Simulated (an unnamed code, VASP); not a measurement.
**HgTe: VASP beside the unnamed code**

INCAR

```
PREC     = Accurate       # precision mode
ENCUT    = 520            # plane-wave cutoff, eV
EDIFF    = 1E-6           # SCF threshold, eV
ISMEAR   = 0              # smearing method
SIGMA    = 0.1            # smearing width, eV
LREAL    = F              # projectors in reciprocal space
LASPH    = T              # aspherical terms in the spheres
NELM     = 60             # most SCF steps
ALGO     = Normal         # electronic algorithm
ISIF     = 2              # what is computed and relaxed
LWAVE    = F              # write WAVECAR
LCHARG   = F              # write CHGCAR
LDIPOL   = T            
IDIPOL   = 3            
DIPOL    = 0.5 0.5 0.500
GGA      = PS             # functional
NBANDS   = 56             # bands
```

File KPOINTS:

```
Automatic mesh
0
Gamma
  8 6 1
```

The input POSCAR:

```
HgTe
1.0
    4.6045184592      0.0000000000      0.0000000000
    0.0000000000      6.5117724532      0.0000000000
    0.0000000000      0.0000000000     24.2090369185
Hg Te
5 5
Direct
    0.5000000000      0.5000000000      0.3098016673
    0.0000000000      0.0000000000      0.4049008336
    0.5000000000      0.5000000000      0.5000000000
    0.0000000000      0.0000000000      0.5950991664
    0.5000000000      0.5000000000      0.6901983327
    0.0000000000      0.2500000000      0.3098016673
    0.5000000000      0.7500000000      0.4049008336
    0.0000000000      0.2500000000      0.5000000000
    0.5000000000      0.7500000000      0.5950991664
    0.0000000000      0.2500000000      0.6901983327
```

Input for the unnamed code:

```yaml
crystal:
  lattice:
    - [4.6045184592, 0.0, 0.0]
    - [0.0, 6.5117724532, 0.0]
    - [0.0, 0.0, 24.2090369185]
  atoms:
    - { symbol: Hg, position: [0.5, 0.5, 0.3098016673] }
    - { symbol: Te, position: [0.0, 0.25, 0.3098016673] }
    - { symbol: Hg, position: [0.0, 0.0, 0.4049008336] }
    - { symbol: Te, position: [0.5, 0.75, 0.4049008336] }
    - { symbol: Hg, position: [0.5, 0.5, 0.5] }
    - { symbol: Te, position: [0.0, 0.25, 0.5] }
    - { symbol: Hg, position: [0.0, 0.0, 0.5950991664] }
    - { symbol: Te, position: [0.5, 0.75, 0.5950991664] }
    - { symbol: Hg, position: [0.5, 0.5, 0.6901983327] }
    - { symbol: Te, position: [0.0, 0.25, 0.6901983327] }
basis:
  ecutwfc: 420
kpoints:
  mp_grid: { grid: [8, 6, 1] }
hamiltonian:
  xc: pbesol
scf:
  occupations: { method: gaussian, width: 0.1 }
  mixing: { beta: 0.02 }
  max_iter: 76
output:
  forces: true
  stress: true
  eigenvalues: true
efield:
  axis: 3
  dipole_correction: true
  ramp_width: 0.04
```

Alike in both runs: task single point; functional PBEsol; k mesh 8 × 6 × 1; occupations gaussian, width 0.1 eV; no spin polarisation.

```csv
,VASP,unnamed code
version,VASP 6.6.1,unnamed code
potentials or method,"VASP PAW PBE potentials, release 64 (Hg, Te)","scalar-relativistic, plane waves, PAW"
plane-wave cutoff (eV),520,420
valence electrons in the cell,90,180
```

|  | VASP | unnamed code | unnamed code less VASP |
| --- | --- | --- | --- |
| gap on the k mesh at the Fermi level (eV) | 0.18 | 0.18 | +0.003 |
| least direct gap on the mesh (eV) | 0.18 | 0.18 | +0.003 |
| rms of the force components (eV/Å) | 0.366 | 0.367 | +0.0013 |

VASP's potentials were made for PBE, not for PBEsol. The functional is the same, so the differences come from potentials, cutoffs and numerics. VASP's potentials hold 90 valence electrons a cell and the unnamed code's 180, so a difference there can come from the potentials and not from the codes.

Neither program's run includes spin-orbit coupling.

Cost of the runs:

- unnamed code: 76 s of wall time on 1 thread of an Intel Xeon 6975P-C (Granite Rapids), started by `dft run input.yaml --threads 1 --pin off --max-ram 2560MiB --backend cpu --events-out ev --progress --plain --runs-dir out`.

Each run was timed once on a host shared with other jobs, which can slow it. A run may also have computed things that aren't shown. The unnamed code was a development build.
